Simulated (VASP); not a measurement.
# Ta (Cmcm) in VASP: a series of runs, part 2 of 2

VASP 6.6.1. Earlier steps stand in the parts before.

### Step 3. Single point, LDA (atoms displaced along a vibrational mode)

INCAR

```
ALGO = Fast ; EDIFF = 1E-6
ENCUT = 520 ; GGA = CA
ISIF = 2 ; ISMEAR = 0
LASPH = True ; LCHARG = True
LELF = True ; LREAL = False
LVHAR = True ; LWAVE = False
NBANDS = 18 ; NELM = 100
PREC = Accurate ; SIGMA = 0.15
```

KPOINTS

```
k-points
0
Gamma
  18 18 10
```

POSCAR

```
Ta
1.0
   -1.6512800000      1.6512800000      1.6512800000
    1.6512800000     -1.6512800000      1.6512800000
    3.3025600000      3.3025600000      0.0000000000
Ta
2
Direct
    0.0064232606     -0.0064232606      0.0000000000
    0.4935767394      0.5064232606      0.5000000000
```

Potentials or basis: VASP PAW LDA potentials, release 64 (Ta_pv).

The run is started by

```sh
> cat potpaw_LDA.64/Ta_pv/POTCAR > POTCAR
> mpirun -np 1 vasp_std > vasp.out
```

OUTCAR:

```text
EDIFF = 1E-6
   ENCUT = 520
   GGA = CA
   ISIF = 2
   ISMEAR = 0
   LASPH = True
   LREAL = False
   NELM = 100
   PREC = Accurate

 ion  position               nearest neighbor table
   1  0.006  0.994  0.000-   2 2.86   2 2.86   2 2.86   2 2.86   2 3.26   2 3.26   2 3.35   2 3.35

   2  0.494  0.506  0.500-   1 2.86   1 2.86   1 2.86   1 2.86   1 3.26   1 3.26   1 3.35   1 3.35

  LATTYP: Found a base centered orthorhombic cell.
 ALAT       =     3.3025600000
 B/A-ratio  =     1.4142135624
 C/A-ratio  =     1.4142135624

  Lattice vectors:

 A1 = (  -1.6512800000,   1.6512800000,   1.6512800000)
 A2 = (   1.6512800000,  -1.6512800000,   1.6512800000)
 A3 = (   3.3025600000,   3.3025600000,   0.0000000000)

Analysis of symmetry for initial positions (statically):
=====================================================================
 Subroutine PRICEL returns:
 Original cell was already a primitive cell.

 Routine SETGRP: Setting up the symmetry group for a
 base centered orthorhombic supercell.

 Subroutine GETGRP returns: Found  8 space group operations
 (whereof  4 operations were pure point group operations)
 out of a pool of  8 trial point group operations.

The static configuration has the point symmetry C_2v.
 The point group associated with its full space group is D_2h.

Analysis of symmetry for dynamics (positions and initial velocities):
=====================================================================
 Subroutine PRICEL returns:
 Original cell was already a primitive cell.

 Routine SETGRP: Setting up the symmetry group for a
 base centered orthorhombic supercell.

 Subroutine GETGRP returns: Found  8 space group operations
 (whereof  4 operations were pure point group operations)
 out of a pool of  8 trial point group operations.

The dynamic configuration has the point symmetry C_2v.
 The point group associated with its full space group is D_2h.

 Subroutine INISYM returns: Found  8 space group operations
 (whereof  4 operations are pure point group operations),
 and found     1 'primitive' translations

----------------------------------------------------------------------------------------

                                     Primitive cell

  volume of cell :      36.0207

  direct lattice vectors                    reciprocal lattice vectors
    -1.651280000  1.651280000  1.651280000    -0.151397704  0.151397704  0.302795407
     1.651280000 -1.651280000  1.651280000     0.151397704 -0.151397704  0.302795407
     3.302560000  3.302560000  0.000000000     0.151397704  0.151397704  0.000000000

  length of vectors
     2.860100858  2.860100858  4.670525143     0.370847122  0.370847122  0.214108686

  position of ions in fractional coordinates (direct lattice)
     0.006423261  0.993576739  0.000000000
     0.493576739  0.506423261  0.500000000

  ion indices of the primitive-cell ions
   primitive index   ion index
                 1           1
                 2           2

----------------------------------------------------------------------------------------

 KPOINTS: k-points

Automatic generation of k-mesh.
 Grid dimensions read from file:
 generate k-points for:   18   18   10

 Generating k-lattice:

  Cartesian coordinates                     Fractional coordinates (reciprocal lattice)
    -0.008410984  0.008410984  0.016821967     0.055555556  0.000000000  0.000000000
     0.008410984 -0.008410984  0.016821967     0.000000000  0.055555556  0.000000000
     0.015139770  0.015139770  0.000000000     0.000000000  0.000000000  0.100000000

  Length of vectors
     0.020602618  0.020602618  0.021410869

  Shift w.r.t. Gamma in fractional coordinates (k-lattice)
     0.000000000  0.000000000  0.000000000

 Subroutine IBZKPT returns following result:
 ===========================================

 Found    546 irreducible k-points:

 Following reciprocal coordinates:
            Coordinates               Weight
  0.000000  0.000000  0.000000      1.000000
  0.055556  0.000000  0.000000      4.000000
  0.111111  0.000000  0.000000      4.000000
  0.166667  0.000000  0.000000      4.000000
  0.222222  0.000000  0.000000      4.000000
  0.277778  0.000000  0.000000      4.000000
[... 16 lines left out ...]
 -0.277778  0.055556  0.000000      4.000000
 -0.222222  0.055556  0.000000      4.000000
 [... further k-points ...]
   k-points           NKPTS =    546   k-points in BZ     NKDIM =    546   number of bands    NBANDS=     18
   number of dos      NEDOS =    301   number of ions     NIONS =      2
   total plane-waves  NPLWV =  20736
   dimension x,y,z NGX =    24 NGY =   24 NGZ =   36
   dimension x,y,z NGXF=    48 NGYF=   48 NGZF=   72
   ions per type =               2
   NGX,Y,Z   is equivalent  to a cutoff of  13.95, 13.95, 12.81 a.u.
   NGXF,Y,Z  is equivalent  to a cutoff of  27.90, 27.90, 25.63 a.u.
 SYSTEM =  unknown system
   PREC   = accura    normal or accurate (medium, high low for compatibility)
   ISTART =      0    job   : 0-new  1-cont  2-samecut
   ICHARG =      2    charge: 1-file 2-atom 10-const
   ISPIN  =      1    spin polarized calculation?
   LNONCOLLINEAR =      F non collinear calculations
   LSORBIT =      F    spin-orbit coupling
   LASPH  =      T    aspherical Exc in radial PAW
   ENCUT  =  520.0 eV  38.22 Ry    6.18 a.u.   5.32  5.32  8.68*2*pi/ulx,y,z
   NELM   =    100;   NELMIN=  2; NELMDL= -5     # of ELM steps
   EDIFF  = 0.1E-05   stopping-criterion for ELM
   LREAL  =      F    real-space projection
   EDIFFG = 0.1E-04   stopping-criterion for IOM
   NSW    =      0    number of steps for IOM
   IBRION =     -1    ionic relax: 0-MD 1-quasi-New 2-CG
   NFREE  =      0    steps in history (QN), initial steepest desc. (CG)
   ISIF   =      2    stress and relaxation
   ISYM   =      2    0-nonsym 1-usesym 2-fastsym
   POTIM  = 0.5000    time-step for ionic-motion
   TEBEG  =    0.0;   TEEND  =   0.0 temperature during run
   PSTRESS=    0.0 pullay stress
   NELECT =      22.0000    total number of electrons
   NUPDOWN=      -1.0000    fix difference up-down
   EMIN   =  10.00;   EMAX   =-10.00  energy-range for DOS
   EFERMI =   0.00;   METHOD = LEGACY
   ISMEAR =     0;   SIGMA  =   0.15  broadening in eV -4-tet -1-fermi 0-gaus
   EFERMI_NEDOS =   21; number of points for ismear=-14 and -15
   IALGO  =     68    algorithm
   IMIX   =      4    mixing-type and parameters
     AMIX     =   0.40;   BMIX     =  1.00
     AMIX_MAG =   1.60;   BMIX_MAG =  1.00
  volume/ion in A,a.u.               =      18.01       121.54
  Fermi-wavevector in a.u.,A,eV,Ry     =   1.388988  2.624806 26.249534  1.929286
  Thomas-Fermi vector in A             =   2.513061
   LORBIT       =      0    0 simple, 1 ext, 2 COOP (PROOUT), +10 PAW based schemes
   GGA     = CA    functional components
   LHFCALC =     F    Hartree Fock is set to
   AEXX    =    0.0000 exact exchange contribution
   IVDW    =     0    specifies the selected vdW correction
   LEPSILON=     F    determine dielectric tensor
   LRPA    =     F    only Hartree local field effects (RPA)
 non-spin polarized calculation
 RMM-DIIS sequential band-by-band and
 Gauss-broadening in eV      SIGMA  =   0.15
  energy-cutoff  :      520.00
  volume of cell :       36.02
 maximum number of plane-waves:       992
 NGX is ok and might be reduce to    24

 number of electron      22.0000003 magnetization

 Free energy of the ion-electron system (eV)
  ---------------------------------------------------
  ext. energy  EPLUGINS =         0.00000000
  ---------------------------------------------------
  free energy    TOTEN  =       -25.62787104 eV

  energy without entropy =      -25.59860080  energy(sigma->0) =      -25.61323592

 E-fermi :   5.4093     XC(G=0): -12.7960

 val. band max:        5.4066872625   @ k =   0.1111   0.1111   0.2000
 cond. band min:       5.4119296928   @ k =   0.1667   0.0000   0.3000
 fundamental gap:      0.0052424304
 Fermi energy:         5.4093461284

 k-point     1 :       0.0000    0.0000    0.0000
  band No.  band energies     occupation
      1     -28.6937      2.00000
      2     -27.8844      2.00000
      3     -27.5068      2.00000
      4     -27.4984      2.00000
      5     -27.4974      2.00000
      6     -27.4971      2.00000
[... 10 lines left out ...]
     17      10.2327      0.00000
     18      13.1226      0.00000
[... 463 lines left out ...]
 k-point    24 :      -0.2222    0.0556    0.0000
  band No.  band energies     occupation
      1     -28.5554      2.00000
      2     -28.0849      2.00000
      3     -27.8882      2.00000
      4     -27.6397      2.00000
      5     -27.5572      2.00000
      6     -27.5365      2.00000
[... 10 lines left out ...]
     17      10.7587      0.00000
     18      14.8025      0.00000

 [... further k-points ...]
[... 5 lines left out ...]
  --------------------------------------------------------------------------------------
  -------------------------------------------------------------------------------------
  Total       -1.8736548     -1.8736548     -1.8795705      0.0322472      0.0000000      0.0000000
  in kB      -83.3389462    -83.3389462    -83.6020738      1.4343338      0.0000000      0.0000000
  external PRESSURE =     -83.4266554 kB  Pullay stress =       0.0000000 kB

 VOLUME and BASIS-vectors are now :
 -----------------------------------------------------------------------------
  energy-cutoff  :      520.00
  volume of cell :       36.02
      direct lattice vectors                 reciprocal lattice vectors
    -1.651280000  1.651280000  1.651280000    -0.151397704  0.151397704  0.302795407
     1.651280000 -1.651280000  1.651280000     0.151397704 -0.151397704  0.302795407
     3.302560000  3.302560000  0.000000000     0.151397704  0.151397704  0.000000000

 POSITION                                       TOTAL-FORCE (eV/Angst)
 -----------------------------------------------------------------------------------
      1.63007     -1.63007      1.65128         0.114428     -0.114428      0.000000
      1.67249      1.63007      1.65128        -0.114428      0.114428      0.000000
 -----------------------------------------------------------------------------------
    total drift:                                0.000000      0.000000      0.000000

  FREE ENERGIE OF THE ION-ELECTRON SYSTEM (eV)
  ---------------------------------------------------
  free  energy   TOTEN  =       -25.6278710410 eV

  energy  without entropy=      -25.5986008048  energy(sigma->0) =      -25.61323592
```

OSZICAR:

```text
N       E                     dE             d eps       ncg     rms          rms(c)
DAV:   1     0.170090118458E+03    0.17009E+03   -0.12455E+04 19656   0.125E+03
DAV:   2    -0.222970443457E+02   -0.19239E+03   -0.18898E+03 24570   0.357E+02
DAV:   3    -0.265918278497E+02   -0.42948E+01   -0.42314E+01 22962   0.501E+01
DAV:   4    -0.266233619681E+02   -0.31534E-01   -0.31488E-01 22206   0.449E+00
DAV:   5    -0.266236048442E+02   -0.24288E-03   -0.24286E-03 21922   0.373E-01    0.190E+01
RMM:   6    -0.258519506351E+02    0.77165E+00   -0.73108E-01 20101   0.616E+00    0.905E+00
RMM:   7    -0.256283848838E+02    0.22357E+00   -0.81719E-01 21644   0.595E+00    0.466E-01
RMM:   8    -0.256274062986E+02    0.97859E-03   -0.39136E-02 23551   0.144E+00    0.459E-01
RMM:   9    -0.256280822819E+02   -0.67598E-03   -0.85556E-03 24334   0.536E-01    0.220E-01
RMM:  10    -0.256278702203E+02    0.21206E-03   -0.19645E-03 21734   0.334E-01    0.840E-02
RMM:  11    -0.256278662152E+02    0.40051E-05   -0.22574E-04 25708   0.111E-01    0.155E-02
RMM:  12    -0.256278709815E+02   -0.47663E-05   -0.45328E-05 26281   0.480E-02    0.247E-02
RMM:  13    -0.256278710410E+02   -0.59579E-07   -0.76471E-06 22057   0.183E-02
   1 F= -.25627871E+02 E0= -.25613236E+02  d E =-.292702E-01
```

stdout:

```text
POSCAR found type information on POSCAR Ta
 POSCAR found :  1 types and       2 ions
 scaLAPACK will be used
 LDA part: xc-table for (Slater(with rela. corr.)+CA(PZ))
 , standard interpolation
 POSCAR, INCAR and KPOINTS ok, starting setup
 FFT: planning ... GRIDC
 FFT: planning ... GRID_SOFT
 FFT: planning ... GRID
 WAVECAR not read
 entering main loop
```

Run time: 3.2 min. Hardware: 1 thread of Oxide Virtual Turin-like, shared host; peak memory 0.34 GiB.

Results:

- Free energy: -25.6279 eV
- Pressure: -8.3 GPa
- Largest force: 0.162 eV/Å
- Band gap on the k mesh: zero (bands 11 and 12 overlap by 3.05 eV)

Forces on the atoms (eV/Å):
```
Ta   0.114 -0.114  0.000
Ta  -0.114  0.114  0.000
```

Caveat: the cell differs from its parent crystal (atoms displaced along a vibrational mode); the cell stands under tension; spin-orbit coupling is left out, which moves the levels of the heavy elements.
